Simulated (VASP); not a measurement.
# TePt (P6_3/mmc) in VASP: single point with LDA

Aim: the single point of TePt with LDA.

All numbers are computed with VASP 6.6.1; they aren't measurements. Logs are shortened: lines on timing, memory, paths and dates and some standing lists are left out, and cuts for length are marked.

### Step 1. The cell of the first run

The structure is hexagonal, space group P6_3/mmc (No. 194). Conventional cell: a = 4.202 Å, b = 4.202 Å, c = 5.491 Å, α = 90.00°, β = 90.00°, γ = 120.00°. Within 3.7 Å of Te (site symmetry -6m2) lie 6 Pt at 2.79 Å and 6 Te at 3.66 Å. Within 3.6 Å of Pt (site symmetry -3m) lie 2 Pt at 2.75 Å and 6 Te at 2.79 Å.

### Step 2. Single point, LDA

The input, INCAR:

```
ALGO     = Normal         # electronic algorithm
EDIFF    = 1E-6           # SCF threshold, eV
ENCUT    = 500            # plane-wave cutoff, eV
GGA_COMPAT= False        
ISIF     = 2              # what is computed and relaxed
ISMEAR   = 1              # smearing method
LASPH    = True           # aspherical terms in the spheres
LCHARG   = False          # write CHGCAR
LREAL    = False          # projectors in reciprocal space
LWAVE    = False          # write WAVECAR
NBANDS   = 24             # bands
NELM     = 120            # most SCF steps
PREC     = Accurate       # precision mode
SIGMA    = 0.05           # smearing width, eV
```

The input, KPOINTS:

```
k-points
0
Gamma
  6 6 4
```

The input, POSCAR:

```
TePt
1.0
    4.2016297294      0.0000000000      0.0000000000
   -2.1008148647      3.6387180830      0.0000000000
    0.0000000000      0.0000000000      5.4912541662
Te Pt
2 2
Direct
    0.3333333333      0.6666666667      0.2500000000
    0.6666666667      0.3333333333      0.7500000000
    0.0000000000      0.0000000000      0.0000000000
    0.0000000000      0.0000000000      0.5000000000
```

Potentials or basis: VASP PAW LDA potentials, release 64 (Te, Pt).

Run with:

```bash
> cat potpaw_LDA.64/Te/POTCAR potpaw_LDA.64/Pt/POTCAR > POTCAR
> mpirun -np 1 vasp_std > vasp.out
```

OUTCAR:

```text
EDIFF = 1E-6
   ENCUT = 500
   ISIF = 2
   ISMEAR = 1
   LASPH = True
   LREAL = False
   NELM = 120
   PREC = Accurate

 ion  position               nearest neighbor table
   1  0.333  0.667  0.250-   3 2.79   4 2.79   3 2.79   4 2.79   3 2.79   4 2.79   2 3.66   2 3.66
                             2 3.66   2 3.66   2 3.66   2 3.66
   2  0.667  0.333  0.750-   3 2.79   4 2.79   3 2.79   4 2.79   3 2.79   4 2.79   1 3.66   1 3.66
                             1 3.66   1 3.66   1 3.66   1 3.66
   3  0.000  0.000  0.000-   4 2.75   4 2.75   1 2.79   2 2.79   2 2.79   1 2.79   2 2.79   1 2.79

   4  0.000  0.000  0.500-   3 2.75   3 2.75   1 2.79   2 2.79   2 2.79   1 2.79   2 2.79   1 2.79

  LATTYP: Found a hexagonal cell.
 ALAT       =     4.2016297294
 C/A-ratio  =     1.3069343374

  Lattice vectors:

 A1 = (   4.2016297294,   0.0000000000,   0.0000000000)
 A2 = (  -2.1008148647,   3.6387180830,   0.0000000000)
 A3 = (   0.0000000000,   0.0000000000,   5.4912541662)

Analysis of symmetry for initial positions (statically):
=====================================================================
 Subroutine PRICEL returns:
 Original cell was already a primitive cell.

 Routine SETGRP: Setting up the symmetry group for a
 hexagonal supercell.

 Subroutine GETGRP returns: Found 24 space group operations
 (whereof 12 operations were pure point group operations)
 out of a pool of 24 trial point group operations.

The static configuration has the point symmetry D_3d.
 The point group associated with its full space group is D_6h.

Analysis of symmetry for dynamics (positions and initial velocities):
=====================================================================
 Subroutine PRICEL returns:
 Original cell was already a primitive cell.

 Routine SETGRP: Setting up the symmetry group for a
 hexagonal supercell.

 Subroutine GETGRP returns: Found 24 space group operations
 (whereof 12 operations were pure point group operations)
 out of a pool of 24 trial point group operations.

The dynamic configuration has the point symmetry D_3d.
 The point group associated with its full space group is D_6h.

 Subroutine INISYM returns: Found 24 space group operations
 (whereof 12 operations are pure point group operations),
 and found     1 'primitive' translations

----------------------------------------------------------------------------------------
[... 92 lines left out ...]
   NELM   =    120;   NELMIN=  2; NELMDL= -5     # of ELM steps
   EDIFF  = 0.1E-05   stopping-criterion for ELM
   LREAL  =      F    real-space projection
   EDIFFG = 0.1E-04   stopping-criterion for IOM
   NSW    =      0    number of steps for IOM
   IBRION =     -1    ionic relax: 0-MD 1-quasi-New 2-CG
   NFREE  =      0    steps in history (QN), initial steepest desc. (CG)
   ISIF   =      2    stress and relaxation
   ISYM   =      2    0-nonsym 1-usesym 2-fastsym
   POTIM  = 0.5000    time-step for ionic-motion
   TEBEG  =    0.0;   TEEND  =   0.0 temperature during run
   PSTRESS=    0.0 pullay stress
   NELECT =      32.0000    total number of electrons
   NUPDOWN=      -1.0000    fix difference up-down
   EMIN   =  10.00;   EMAX   =-10.00  energy-range for DOS
   EFERMI =   0.00;   METHOD = LEGACY
   ISMEAR =     1;   SIGMA  =   0.05  broadening in eV -4-tet -1-fermi 0-gaus
   EFERMI_NEDOS =   21; number of points for ismear=-14 and -15
   IALGO  =     38    algorithm
   IMIX   =      4    mixing-type and parameters
     AMIX     =   0.40;   BMIX     =  1.00
     AMIX_MAG =   1.60;   BMIX_MAG =  1.00
  volume/ion in A,a.u.               =      20.99       141.64
  Fermi-wavevector in a.u.,A,eV,Ry     =   1.186986  2.243078 19.169733  1.408936
  Thomas-Fermi vector in A             =   2.323147
   LORBIT       =      0    0 simple, 1 ext, 2 COOP (PROOUT), +10 PAW based schemes
   GGA     = CA    functional components
   LHFCALC =     F    Hartree Fock is set to
   AEXX    =    0.0000 exact exchange contribution
   IVDW    =     0    specifies the selected vdW correction
   LEPSILON=     F    determine dielectric tensor
   LRPA    =     F    only Hartree local field effects (RPA)
 non-spin polarized calculation
 Methfessel and Paxton  Order N= 1 SIGMA  =   0.05
  energy-cutoff  :      500.00
  volume of cell :       83.95
 maximum number of plane-waves:      2151
 NGX is ok and might be reduce to    32

 number of electron      32.0000000 magnetization

 Free energy of the ion-electron system (eV)
  ---------------------------------------------------
  ext. energy  EPLUGINS =         0.00000000
  ---------------------------------------------------
  free energy    TOTEN  =       -23.51345748 eV

  energy without entropy =      -23.51330800  energy(sigma->0) =      -23.51340765

 E-fermi :   9.7484     XC(G=0): -11.5276

 val. band max:        9.7449510426   @ k =   0.3333   0.0000   0.5000
 cond. band min:       9.8199042318   @ k =   0.3333   0.1667   0.2500
 fundamental gap:      0.0749531892
 Fermi energy:         9.7483793675

 k-point     1 :       0.0000    0.0000    0.0000
  band No.  band energies     occupation
      1      -4.4033      2.00000
      2      -1.5412      2.00000
      3       2.4727      2.00000
      4       3.5120      2.00000
      5       3.5120      2.00000
      6       4.0523      2.00000
[... 556 lines left out ...]
     23      17.7748      0.00000
     24      17.7748      0.00000

------------------------ aborting loop because EDIFF is reached ----------------------------------------

  FORCE on cell =-STRESS in cart. coord.  units (eV):
  Direction    XX          YY          ZZ          XY          YZ          ZX
  --------------------------------------------------------------------------------------
  -------------------------------------------------------------------------------------
  Total        0.0690122      0.0690122      0.1549958     -0.0000000     -0.0000000      0.0000000
  in kB        1.3170402      1.3170402      2.9579624     -0.0000000     -0.0000000      0.0000000
  external PRESSURE =       1.8640143 kB  Pullay stress =       0.0000000 kB

 VOLUME and BASIS-vectors are now :
 -----------------------------------------------------------------------------
  energy-cutoff  :      500.00
  volume of cell :       83.95
      direct lattice vectors                 reciprocal lattice vectors
     4.201629729  0.000000000  0.000000000     0.238002886  0.137411030  0.000000000
    -2.100814865  3.638718083  0.000000000     0.000000000  0.274822060  0.000000000
     0.000000000  0.000000000  5.491254166     0.000000000  0.000000000  0.182107761

 POSITION                                       TOTAL-FORCE (eV/Angst)
 -----------------------------------------------------------------------------------
     -0.00000      2.42581      1.37281         0.000000     -0.000000      0.000000
      2.10081      1.21291      4.11844        -0.000000      0.000000      0.000000
      0.00000      0.00000      0.00000        -0.000000      0.000000      0.000000
      0.00000      0.00000      2.74563        -0.000000      0.000000      0.000000
 -----------------------------------------------------------------------------------
    total drift:                               -0.000000      0.000000     -0.000000

  FREE ENERGIE OF THE ION-ELECTRON SYSTEM (eV)
  ---------------------------------------------------
  free  energy   TOTEN  =       -23.5134574757 eV

  energy  without entropy=      -23.5133080016  energy(sigma->0) =      -23.51340765
```

Wall time 23 s (1 thread of Intel Xeon 8481C, shared host); peak memory 0.18 GiB.

Results:

```yaml
Free_energy: -23.5135 eV
Pressure: 0.2 GPa
Band_gap_on_the_k_mesh: zero (bands 16 and 17 overlap by 1.44 eV)
```

Caveat: spin-orbit coupling is left out, which moves the levels of the heavy elements.

The gap in the log of VASP goes by the Fermi energy; the results here count the filled bands.